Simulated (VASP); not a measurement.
Crystal: MgSe.

```
Mg Se
1.0
     0.00000    2.73627    2.59946
     2.73627    0.00000    2.59946
     2.73627    2.73627    0.00000
Mg Se
1 1
Cartesian
  0.0000 0.0000 0.0000
  2.7363 2.7363 2.5995
```

This cell differs from its parent crystal: uniaxial z strain -5.0%.

Base run:

| Quantity | Value |
| --- | --- |
| Program | VASP 6.6.1 |
| Functional | PBE |
| Potentials or basis | VASP PAW PBE potentials, release 64 (Mg, Se) |
| Cutoff | 600 eV |
| k mesh | 8 × 8 × 8 |
| Occupations | fermi-dirac, width 0.02 eV |
| Spin | no spin polarisation |

Its results: band gap on the k mesh 1.64 eV (least direct gap 2.79 eV); pressure 5.3 GPa.

Problem. The run is repeated on the same cell with these changes: k mesh from 8 × 8 × 8 to 4 × 4 × 4; occupations from fermi-dirac, width 0.02 eV to gaussian, width 0.01 eV. What comes out?

Solution. Band gap on the k mesh 1.61 eV (least direct gap 2.77 eV); pressure 5.7 GPa.

Caveats: some runs use coarse meshes; the cell stands under pressure (at least some runs).

A k mesh can miss the band edges.

Time and hardware: of two timed runs behind this (PBE single point; inputs of 2 atoms), the shorter needed 13 s of wall time and the longer 31 s, on one MPI rank of Intel Xeon 8259CL. Launch command: `mpirun -np 1 vasp_std > vasp.out`. The hosts were shared with other jobs.
